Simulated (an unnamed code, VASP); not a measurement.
TaH: VASP beside the unnamed code

```
Ta H
1.0
    -1.71940    1.71940    1.75416
     1.71940   -1.71940    1.75416
     1.71940    1.71940   -1.75416
Ta H
1 1
Direct
  0.00000 0.00000 0.00000
  0.25000 0.75000 0.50000
```

Alike in both runs: functional PBE; k mesh 18 × 18 × 18; occupations gaussian, width 0.1 eV; no spin polarisation.

The unnamed code relaxed the structure, and its values are those at the end. VASP's run is a single point on that final structure, the one shown.

|  | VASP | unnamed code |
| --- | --- | --- |
| version | VASP 6.6.1 | unnamed code |
| potentials or method | VASP PAW PBE potentials, release 64 (Ta_pv, H) | scalar-relativistic, plane waves, PAW |
| plane-wave cutoff (eV) | 520 | 420 |
| valence electrons in the cell | 12 | 14 |

|  | VASP | unnamed code | unnamed code less VASP |
| --- | --- | --- | --- |
| gap on the k mesh at the Fermi level (eV) | none | none | - |
| pressure (GPa) | 0.2 | 0.0 | -0.15 |

A gap of «none» marks a metal or a gap that the smearing closes. VASP's potentials hold 12 valence electrons a cell and the unnamed code's 14, so a difference there can come from the potentials and not from the codes.

Neither program's run includes spin-orbit coupling.

Time and hardware:

- unnamed code: 53 s of wall time on 1 thread of an AMD EPYC 7R43 (Zen 3), started by `dft run input.yaml --threads 1 --pin off --max-ram 2560MiB --backend cpu --events-out ev --progress --plain --runs-dir out`.

Each run was timed once on a host shared with other jobs, which can slow it. The unnamed code's time covers its whole relaxation, of 5 steps. The unnamed code was a development build.
